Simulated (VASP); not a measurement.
Set up this calculation in VASP 6.6.1, as the native input.

```
Task                   : single point
Functional             : PBE
Potentials or basis    : VASP PAW PBE potentials, release 64 (Mg, Zn, S)
Cutoff                 : 600 eV
k mesh                 : 3 × 3 × 4
Occupations            : gaussian, width 0.15 eV
Spin                   : no spin polarisation
Dipole correction      : no
Further INCAR settings : ALGO = Normal; EDIFF = 1e-06; NBANDS = 26
```

The structure of Mg2ZnS3 lies in POSCAR:

```
Mg2ZnS3
1.0
    6.4063905946      0.0000000000      0.0000000000
   -3.2031952973      5.5480970015      0.0000000000
    0.0000000000      0.0000000000      3.5883659081
Mg Zn S
2 1 3
Direct
    0.3333333333      0.6666666667      0.0000000000
    0.6666666667      0.3333333333      0.0000000000
    0.0000000000      0.0000000000      0.0000000000
    0.5000000000      0.0000000000      0.5000000000
    0.5000000000      0.5000000000      0.5000000000
    0.0000000000      0.5000000000      0.5000000000
```

The cell was generated, and may not be a known phase.

One way to write it, as run:

INCAR

```
SYSTEM = Mg2ZnS3
PREC = Accurate
ENCUT = 600
EDIFF = 1E-6
ISMEAR = 0
SIGMA = 0.15
LREAL = .False.
LASPH = .True.
NELM = 120
ALGO = Normal
ISIF = 2
LWAVE = .False.
LCHARG = .True.
GGA = PE
LELF = .True.
LVHAR = .True.
NBANDS = 26
GGA_COMPAT = .False.
```

KPOINTS

```
regular mesh
0
Gamma
  3 3 4
  0 0 0
```

Potentials or basis: VASP PAW PBE potentials, release 64 (Mg, Zn, S).

Launch:

```bash
$ cat potpaw_PBE.64/Mg/POTCAR potpaw_PBE.64/Zn/POTCAR potpaw_PBE.64/S/POTCAR > POTCAR
$ mpirun -np 1 vasp_std > vasp.out
```

It gave:

```
Pressure               : -0.2 GPa
Band gap on the k mesh : zero (bands 17 and 18 overlap by 0.79 eV)
```

Caveat: the k points lie up to 0.44 Å⁻¹ apart, too coarse for converged energies and pressures of a metal; semilocal functionals underestimate gaps, and a narrow one can read as zero.

Run time: 61 s on 1 thread of Intel Xeon 8481C, with other jobs on the host, peak memory 0.29 GiB.
